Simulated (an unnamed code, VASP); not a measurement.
# AgI in VASP and in the unnamed code

```
Ag I
1.0
     0.00000    3.23650    3.23650
     3.23650    0.00000    3.23650
     3.23650    3.23650    0.00000
Ag I
1 1
Direct
  0.00000 0.00000 0.00000
  0.75000 0.75000 0.75000
```

Alike in both runs: task relaxation of cell and atoms; functional PBEsol; k mesh 14 × 14 × 14; occupations fermi-dirac, width 0.05 eV; no spin polarisation.

|  | VASP | unnamed code |
| --- | --- | --- |
| version | VASP 6.6.1 | unnamed code |
| potentials or method | VASP PAW PBE potentials, release 64 (Ag, I) | PAW with the unnamed code's default frozen-core files, scalar-relativistic |
| plane-wave cutoff (eV) | 500 | 420 |
| valence electrons in the cell | 18 | 36 |

|  | VASP | unnamed code | unnamed code less VASP |
| --- | --- | --- | --- |
| relaxed volume (Å³/atom) | 33.50 | 33.54 | +0.040 |
| relaxed length of the cell vector where the two differ most in proportion (Å) | 4.559 | 4.561 | +0.0018 |

VASP's potentials were made for PBE, not for PBEsol. VASP's potentials hold 18 valence electrons a cell and the unnamed code's 36, so a difference there can come from the potentials and not from the codes.

Neither program's run includes spin-orbit coupling.

Cost of the runs:

- unnamed code: 68 s of wall time on 1 thread of an Intel Xeon Platinum 8488C (Sapphire Rapids), started by `dft run input.yaml --threads 1 --pin off --max-ram 3072MiB --backend cpu --events-out ev --progress --plain --runs-dir out`.

Each time is that of a single run on a host shared with other jobs, which can slow it. The unnamed code's time covers its whole relaxation, of 4 steps. The unnamed code was a development build. These times show the scale of the cost.
